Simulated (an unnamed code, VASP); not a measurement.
BiB2As: VASP beside the unnamed code

INCAR

```
PREC = Accurate
ENCUT = 520
EDIFF = 1E-7
ISMEAR = 0
SIGMA = 0.01
LREAL = False
LASPH = True
NELM = 100
ALGO = Normal
ISIF = 2
LWAVE = False
LCHARG = False
GGA = PE
NBANDS = 21
```

Contents of KPOINTS:

```
Automatic mesh
0
Gamma
  6 6 4
```

POSCAR

```
BiB2As
1.0
    3.5596970673      0.0000000000      0.0000000000
    0.0000000000      3.5596970673      0.0000000000
    0.0000000000      0.0000000000      5.0940960372
As B Bi
1 2 1
Direct
    0.0000000000      0.0000000000      0.0000000000
    0.0000000000      0.5000000000      0.7809883198
    0.5000000000      0.0000000000      0.2190116802
    0.5000000000      0.5000000000      0.5000000000
```

Input for the unnamed code:

```yaml
crystal:
  lattice:
    - [3.5596970673, 0.0, 0.0]
    - [0.0, 3.5596970673, 0.0]
    - [0.0, 0.0, 5.0940960372]
  atoms:
    - { symbol: As, position: [0.0, 0.0, 0.0] }
    - { symbol: B, position: [0.0, 0.5, 0.7809883198] }
    - { symbol: Bi, position: [0.5, 0.5, 0.5] }
    - { symbol: B, position: [0.5, 0.0, 0.2190116802] }
kpoints:
  mp_grid: { grid: [6, 6, 4] }
hamiltonian:
  xc: pbe
scf:
  occupations: { method: fixed }
  n_extra_bands: 5
output:
  forces: true
  stress: true
  eigenvalues: true
```

Alike in both runs: task single point; functional PBE; k mesh 6 × 6 × 4; no spin polarisation.

|  | VASP | unnamed code |
| --- | --- | --- |
| version | VASP 6.6.1 | unnamed code |
| potentials or method | VASP PAW PBE potentials, release 64 (As, B, Bi_d) | plane waves, PAW |
| plane-wave cutoff (eV) | 520 | 420 |
| occupations | gaussian, width 0.01 eV | fixed |
| valence electrons in the cell | 26 | 36 |

|  | VASP | unnamed code | unnamed code less VASP |
| --- | --- | --- | --- |
| gap on the k mesh at the Fermi level (eV) | 0.30 | 0.31 | +0.011 |
| pressure (GPa) | 7.1 | 7.0 | -0.16 |
| rms of the force components (eV/Å) | 0.028 | 0.043 | +0.0148 |

VASP's potentials hold 26 valence electrons a cell and the unnamed code's 36, so a difference there can come from the potentials and not from the codes.

Neither program's run includes spin-orbit coupling.

Time and hardware:

|  | VASP | unnamed code |
| --- | --- | --- |
| wall time | not given | 2.4 s |
| run on | 1 core | 2 threads |
| processor | Intel Xeon 6975P-C (Granite Rapids) | Arm Neoverse V1 |
| launch command | `mpirun -np 1 vasp_std > vasp.out` | `dft run input.yaml --threads 2 --pin off --max-ram 2764MiB --backend cpu --events-out ev --progress --plain --runs-dir out` |

Each run was timed once on a shared host, so it is rough. A run may also have computed things that aren't shown. The unnamed code was a development build. These times show the scale of the cost.
